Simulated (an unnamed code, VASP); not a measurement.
# Two plane-wave programs on Si2C

```
CELL_PARAMETERS angstrom
2.81560 0.00000 0.00000
-1.40780 2.43838 0.00000
0.00000 0.00000 12.58650
ATOMIC_POSITIONS crystal
Si 0.33333 0.66667 0.66667
Si 0.33333 0.66667 0.33333
Si 0.66667 0.33333 0.66667
Si 0.66667 0.33333 0.33333
C 0.33333 0.66667 0.00000
C 0.66667 0.33333 0.00000
```

Alike in both runs: task relaxation of cell and atoms; functional PBE; k mesh 6 × 6 × 2; occupations gaussian, width 0.1 eV; no spin polarisation.

```csv
,VASP,unnamed code
version,VASP 6.6.1,unnamed code
potentials or method,"VASP PAW PBE potentials, release 64 (Si, C), cutoff 600 eV","scalar-relativistic, plane waves, PAW"
valence electrons in the cell,24,24
```

The unnamed code gave:

- gap on the k mesh at the Fermi level, each at its own relaxed structure (eV): none
- relaxed volume (Å³/atom): 17.28
- relaxed cell length with the largest relative difference (Å): 7.373

Q: What did VASP give for the same quantities?

A: gap on the k mesh at the Fermi level, each at its own relaxed structure (eV): none; relaxed volume (Å³/atom): 16.75; relaxed cell length with the largest relative difference (Å): 7.290.

A gap of «none» marks a metal or a gap that the smearing closes.

The k mesh is coarse, so the values compare programs but aren't converged. Noted on VASP's run: the volume moved by over 15 %.

How long it took:

- unnamed code: 57 s of wall time on 1 thread of an Arm Neoverse V1, started by `dft run input.yaml --threads 1 --pin off --max-ram 2560MiB --backend cpu --events-out ev --progress --plain --runs-dir out`.

Each time is that of a single run on a shared host, so it is rough. The unnamed code's time covers its whole relaxation, of 28 steps. The unnamed code was a development build.
